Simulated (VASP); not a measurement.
# NbP in VASP: further runs

The runs below take NbP through single point, with PBEsol, PBE, PBEsol+U.

Program: VASP 6.6.1. These are calculated values, not measurements. Logs are shortened: lines on timing, memory, paths and dates and some standing lists are left out, and cuts for length are marked.

## (1) The cell of the first run

The typed cell holds 4 atoms: a = 6.210 Å, b = 6.210 Å, c = 6.210 Å, α = 148.70°, β = 148.70°, γ = 44.85°.

## (2) Single point, PBEsol (atoms moved at random)

Input file INCAR:

```
SYSTEM = NbP
ALGO = Normal
EDIFF = 1E-6
ENCUT = 520
GGA = PS
ISIF = 2
ISMEAR = -1
LASPH = .TRUE.
LCHARG = .FALSE.
LREAL = .FALSE.
LWAVE = .FALSE.
NBANDS = 26
NELM = 60
PREC = Accurate
SIGMA = 0.05
```

Input file KPOINTS:

```
k-points
0
G
  11 11 11
  0 0 0
```

Input file POSCAR:

```
NbP
1.0
   -1.6749232544      1.6749232544      5.7401081759
    1.6749232544     -1.6749232544      5.7401081759
    1.6749232544      1.6749232544     -5.7401081759
Nb P
2 2
Direct
    0.2535610000      0.7355820000      0.4782830000
    0.4981910000      0.4931210000     -0.0114830000
    0.8469440000      0.3140820000      0.4953790000
    0.0665200000      0.0782870000     -0.0100490000
```

Potentials or basis: VASP PAW PBE potentials, release 64 (Nb_sv, P).

On the command line:

```bash
cat potpaw_PBE.64/Nb_sv/POTCAR potpaw_PBE.64/P/POTCAR > POTCAR
mpirun -np 1 vasp_std > vasp.out
```

OUTCAR:

```text
SYSTEM = NbP
   EDIFF = 1E-6
   ENCUT = 520
   GGA = PS
   ISIF = 2
   ISMEAR = -1
   LASPH = .TRUE.
   LREAL = .FALSE.
   NELM = 60
   PREC = Accurate

 ion  position               nearest neighbor table
   1  0.254  0.736  0.478-   3 2.49   3 2.50   3 2.56   3 2.57   4 2.60   4 2.69
   2  0.498  0.493  0.989-   4 2.49   4 2.52   3 2.52   4 2.53   4 2.56   3 2.60
   3  0.847  0.314  0.495-   1 2.49   1 2.50   2 2.52   1 2.56   1 2.57   2 2.60
   4  0.067  0.078  0.990-   2 2.49   2 2.52   2 2.53   2 2.56   1 2.60   1 2.69

  LATTYP: Found a body centered tetragonal cell.
 ALAT       =     3.3498465088
 C/A-ratio  =     3.4270872775

  Lattice vectors:

 A1 = (  -1.6749232544,   1.6749232544,   5.7401081759)
 A2 = (   1.6749232544,  -1.6749232544,   5.7401081759)
 A3 = (   1.6749232544,   1.6749232544,  -5.7401081759)

Analysis of symmetry for initial positions (statically):
=====================================================================
 Subroutine PRICEL returns:
 Original cell was already a primitive cell.

 Routine SETGRP: Setting up the symmetry group for a
 body centered tetragonal supercell.

 Subroutine GETGRP returns: Found  1 space group operations
 (whereof  1 operations were pure point group operations)
 out of a pool of 16 trial point group operations.

The static configuration has the point symmetry C_1 .

Analysis of symmetry for dynamics (positions and initial velocities):
=====================================================================
 Subroutine PRICEL returns:
 Original cell was already a primitive cell.

 Routine SETGRP: Setting up the symmetry group for a
 body centered tetragonal supercell.

 Subroutine GETGRP returns: Found  1 space group operations
 (whereof  1 operations were pure point group operations)
 out of a pool of 16 trial point group operations.

The dynamic configuration has the point symmetry C_1 .

 Subroutine INISYM returns: Found  1 space group operations
 (whereof  1 operations are pure point group operations),
 and found     1 'primitive' translations

----------------------------------------------------------------------------------------

                                     Primitive cell

  volume of cell :      64.4125

  direct lattice vectors                    reciprocal lattice vectors
    -1.674923254  1.674923254  5.740108176     0.000000000  0.298521140  0.087106372
     1.674923254 -1.674923254  5.740108176     0.298521140  0.000000000  0.087106372
     1.674923254  1.674923254 -5.740108176     0.298521140  0.298521140  0.000000000

  length of vectors
     6.209635874  6.209635874  6.209635874     0.310970081  0.310970081  0.422172645
[... 88 lines left out ...]
   NSW    =      0    number of steps for IOM
   IBRION =     -1    ionic relax: 0-MD 1-quasi-New 2-CG
   NFREE  =      0    steps in history (QN), initial steepest desc. (CG)
   ISIF   =      2    stress and relaxation
   ISYM   =      2    0-nonsym 1-usesym 2-fastsym
   POTIM  = 0.5000    time-step for ionic-motion
   TEBEG  =    0.0;   TEEND  =   0.0 temperature during run
   PSTRESS=    0.0 pullay stress
   NELECT =      36.0000    total number of electrons
   NUPDOWN=      -1.0000    fix difference up-down
   EMIN   =  10.00;   EMAX   =-10.00  energy-range for DOS
   EFERMI =   0.00;   METHOD = LEGACY
   ISMEAR =    -1;   SIGMA  =   0.05  broadening in eV -4-tet -1-fermi 0-gaus
   EFERMI_NEDOS =   21; number of points for ismear=-14 and -15
   IALGO  =     38    algorithm
   IMIX   =      4    mixing-type and parameters
     AMIX     =   0.40;   BMIX     =  1.00
     AMIX_MAG =   1.60;   BMIX_MAG =  1.00
  volume/ion in A,a.u.               =      16.10       108.67
  Fermi-wavevector in a.u.,A,eV,Ry     =   1.348504  2.548304 24.741706  1.818464
  Thomas-Fermi vector in A             =   2.476168
   LORBIT       =      0    0 simple, 1 ext, 2 COOP (PROOUT), +10 PAW based schemes
   GGA     = PS    functional components
   LHFCALC =     F    Hartree Fock is set to
   AEXX    =    0.0000 exact exchange contribution
   IVDW    =     0    specifies the selected vdW correction
   LEPSILON=     F    determine dielectric tensor
   LRPA    =     F    only Hartree local field effects (RPA)
 non-spin polarized calculation
  energy-cutoff  :      520.00
  volume of cell :       64.41
 maximum number of plane-waves:      1751
 NGX is ok and might be reduce to    48

 number of electron      36.0000000 magnetization

 Free energy of the ion-electron system (eV)
  ---------------------------------------------------
  ext. energy  EPLUGINS =         0.00000000
  ---------------------------------------------------
  free energy    TOTEN  =       -37.68157824 eV

  energy without entropy =      -37.67678069  energy(sigma->0) =      -37.67917946

 E-fermi :  10.4499     XC(G=0): -12.0967

 val. band max:       10.4473697295   @ k =  -0.4545  -0.0909   0.0909
 cond. band min:      10.4548730747   @ k =   0.4545  -0.0909   0.0909
 fundamental gap:      0.0075033453
 Fermi energy:        10.4499129945

 k-point     1 :       0.0000    0.0000    0.0000
  band No.  band energies     occupation
      1     -44.3822      2.00000
      2     -44.3214      2.00000
      3     -20.6551      2.00000
      4     -20.4724      2.00000
      5     -20.4470      2.00000
      6     -20.3542      2.00000
[... 685 lines left out ...]
     25      14.2776      0.00000
     26      15.0260      0.00000

 [... further k-points ...]

------------------------ aborting loop because EDIFF is reached ----------------------------------------

  FORCE on cell =-STRESS in cart. coord.  units (eV):
  Direction    XX          YY          ZZ          XY          YZ          ZX
  --------------------------------------------------------------------------------------
  -------------------------------------------------------------------------------------
  Total       -2.2109655     -1.7374555     -3.2540190     -0.0140135      0.0856513      0.0354464
  in kB      -54.9949310    -43.2169757    -80.9395475     -0.3485674      2.1304671      0.8816843
  external PRESSURE =     -59.7171514 kB  Pullay stress =       0.0000000 kB

 VOLUME and BASIS-vectors are now :
 -----------------------------------------------------------------------------
  energy-cutoff  :      520.00
  volume of cell :       64.41
      direct lattice vectors                 reciprocal lattice vectors
    -1.674923254  1.674923254  5.740108176     0.000000000  0.298521140  0.087106372
     1.674923254 -1.674923254  5.740108176     0.298521140  0.000000000  0.087106372
     1.674923254  1.674923254 -5.740108176     0.298521140  0.298521140  0.000000000

 POSITION                                       TOTAL-FORCE (eV/Angst)
 -----------------------------------------------------------------------------------
      1.60844     -0.00626      2.93239         0.279877      0.383722     -1.086533
      1.64720      1.66418      0.01604         0.126159     -0.028131     -0.283461
     -0.06278      1.72222      3.82089         0.050087     -0.679870      0.260822
      1.67780      1.63838     -4.85122        -0.456123      0.324279      1.109171
 -----------------------------------------------------------------------------------
    total drift:                                0.000069      0.000107      0.000280

  FREE ENERGIE OF THE ION-ELECTRON SYSTEM (eV)
  ---------------------------------------------------
  free  energy   TOTEN  =       -37.6815782402 eV

  energy  without entropy=      -37.6767806853  energy(sigma->0) =      -37.67917946
```

Wall time 32 min (1 thread of AMD EPYC 9R45 (Zen 5), shared host); peak memory 1 GiB.

What came out:

| Item | Value |
| --- | --- |
| Free energy | -37.6816 eV |
| Pressure | -6.0 GPa |
| Largest force | 1.242 eV/Å |
| Band gap on the k mesh | 0.01 eV (least direct gap 0.10 eV) |

Forces on the atoms (eV/Å):
```
Nb   0.280  0.384 -1.087
Nb   0.126 -0.028 -0.283
P    0.050 -0.680  0.261
P   -0.456  0.324  1.109
```

Caveat: the cell differs from its parent crystal (atoms moved at random); the cell stands under tension; the smearing spreads over this small gap; the PAW data sets were made with another functional, which shifts forces and pressure a little.

[end of part 1 of 2]
